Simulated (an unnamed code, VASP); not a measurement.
# VH: VASP beside the unnamed code

The input INCAR:

```
PREC     = Accurate       # precision mode
ENCUT    = 600            # plane-wave cutoff, eV
EDIFF    = 1E-7           # SCF threshold, eV
ISMEAR   = -1             # smearing method
SIGMA    = 0.1            # smearing width, eV
LREAL    = False          # projectors in reciprocal space
LASPH    = True           # aspherical terms in the spheres
NELM     = 150            # most SCF steps
ALGO     = Normal         # electronic algorithm
ISIF     = 3              # what is computed and relaxed
LWAVE    = False          # write WAVECAR
LCHARG   = False          # write CHGCAR
ISPIN    = 2              # spin polarisation
MAGMOM   = 1.5 0          # initial moments
LORBIT   = 11             # projections on sites
LMAXMIX  = 4              # l up to which the mixer works
GGA      = B5             # functional
ALDAX    = 1.0          
AGGAX    = 1.0          
AGGAC    = 1.0          
ALDAC    = 0.0          
IVDW     = 12             # dispersion correction
VDW_S6   = 1.0          
VDW_S8   = 2.6996       
VDW_A1   = 0.4298       
VDW_A2   = 4.2359       
IBRION   = 2              # ionic algorithm
NSW      = 80             # ionic steps
EDIFFG   = -0.02          # ionic threshold
```

The input KPOINTS:

```
Automatic mesh
0
Gamma
  12 12 12
```

File POSCAR:

```
VH
1.0
    0.0000000000      1.9637500000      1.9637500000
    1.9637500000      0.0000000000      1.9637500000
    1.9637500000      1.9637500000      0.0000000000
V H
1 1
Direct
    0.0000000000      0.0000000000      0.0000000000
    0.5000000000      0.5000000000      0.5000000000
```

Input for the unnamed code:

```yaml
crystal:
  lattice:
    - [0.0, 1.96375, 1.96375]
    - [1.96375, 0.0, 1.96375]
    - [1.96375, 1.96375, 0.0]
  atoms:
    - { symbol: V, position: [0.0, 0.0, 0.0], spin: 1.5 }
    - { symbol: H, position: [0.5, 0.5, 0.5], spin: 0.0 }
kpoints:
  mp_grid:
    grid: [12, 12, 12]
hamiltonian:
  xc: blyp
  dispersion: d3bj
magnetization:
  spin_polarized: true
scf:
  convergence:
    dr2_threshold: 1.0e-09
  occupations:
    method: fermi_dirac
    width: 0.1
relax:
  f_tol: 0.02
  max_steps: 60
  cell: {}
```

Alike in both runs: task relaxation of cell and atoms; functional BLYP; dispersion D3(BJ); k mesh 12 × 12 × 12; occupations fermi-dirac, width 0.1 eV; collinear spin.

|  | VASP | unnamed code |
| --- | --- | --- |
| version | VASP 6.6.1 | unnamed code |
| potentials or method | VASP PAW PBE potentials, release 64 (V_sv, H), cutoff 600 eV | plane waves, PAW |
| valence electrons in the cell | 14 | 14 |

|  | VASP | unnamed code | unnamed code less VASP |
| --- | --- | --- | --- |
| net moment per atom (μB) | 0.00 | 0.00 | 0.000 |
| relaxed volume (Å³/atom) | 7.14 | 7.13 | -0.011 |
| relaxed length of the cell vector where the two differ most in proportion (Å) | 2.724 | 2.722 | -0.0014 |

VASP's potentials were made for PBE, not for BLYP. The unnamed code's warnings: seeded moment not kept, stress scf threshold loose.
